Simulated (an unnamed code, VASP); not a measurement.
# One calculation of MgO, two programs

File INCAR:

```
ALGO     = Normal         # electronic algorithm
EDIFF    = 1E-6           # SCF threshold, eV
ENCUT    = 840            # plane-wave cutoff, eV
GGA      = PE             # functional
GGA_COMPAT= F            
ISIF     = 2              # what is computed and relaxed
ISMEAR   = 1              # smearing method
LASPH    = T              # aspherical terms in the spheres
LCHARG   = F              # write CHGCAR
LREAL    = F              # projectors in reciprocal space
LWAVE    = F              # write WAVECAR
NBANDS   = 15             # bands
NELM     = 120            # most SCF steps
PREC     = Accurate       # precision mode
SIGMA    = 0.05           # smearing width, eV
```

Contents of KPOINTS:

```
k-points
0
Gamma
  9 9 9
```

Contents of POSCAR:

```
MgO
1.0
    0.0000000000      2.1130000000      2.1130000000
    2.1130000000      0.0000000000      2.1130000000
    2.1130000000      2.1130000000      0.0000000000
Mg O
1 1
Direct
    0.0000000000      0.0000000000      0.0000000000
    0.5000000000      0.5000000000      0.5000000000
```

Input for the unnamed code:

```yaml
crystal:
  lattice:
    - [0.0, 2.113, 2.113]
    - [2.113, 0.0, 2.113]
    - [2.113, 2.113, 0.0]
  atoms:
    - { symbol: Mg, position: [0.0, 0.0, 0.0] }
    - { symbol: O, position: [0.5, 0.5, 0.5] }
hamiltonian:
  xc: pbe
  pseudopotentials: { kind: paw }
basis:
  ecutwfc: 420
kpoints:
  mp_grid: { grid: [9, 9, 9] }
scf:
  occupations: { method: methfessel_paxton, width: 0.05 }
  lower_state_search: "off"
  max_iter: 80
output:
  forces: true
  stress: true
```

Alike in both runs: task single point; functional PBE; k mesh 9 × 9 × 9; occupations methfessel-paxton of order 1, width 0.05 eV; no spin polarisation.

```csv
,VASP,unnamed code
version,VASP 6.6.1,unnamed code
potentials or method,"VASP PAW PBE potentials, release 64 (Mg_sv, O)","PAW, plane waves, scalar-relativistic"
plane-wave cutoff (eV),840,420
valence electrons in the cell,16,16
```

```csv
,VASP,unnamed code,unnamed code less VASP
pressure (GPa),3.1,3.0,-0.09
```

The functional is the same, so the differences come from potentials, cutoffs and numerics.

Cost of the runs:

- unnamed code: 0.43 s of wall time on 2 threads of an Arm Neoverse V1, started by `dft run input.yaml --threads 2 --pin off --max-ram 5120MiB --backend cpu --events-out ev --progress --plain --runs-dir out`.

Each time is that of a single run on a host shared with other jobs, which can slow it. A run may also have computed things that aren't shown. The unnamed code was a development build.
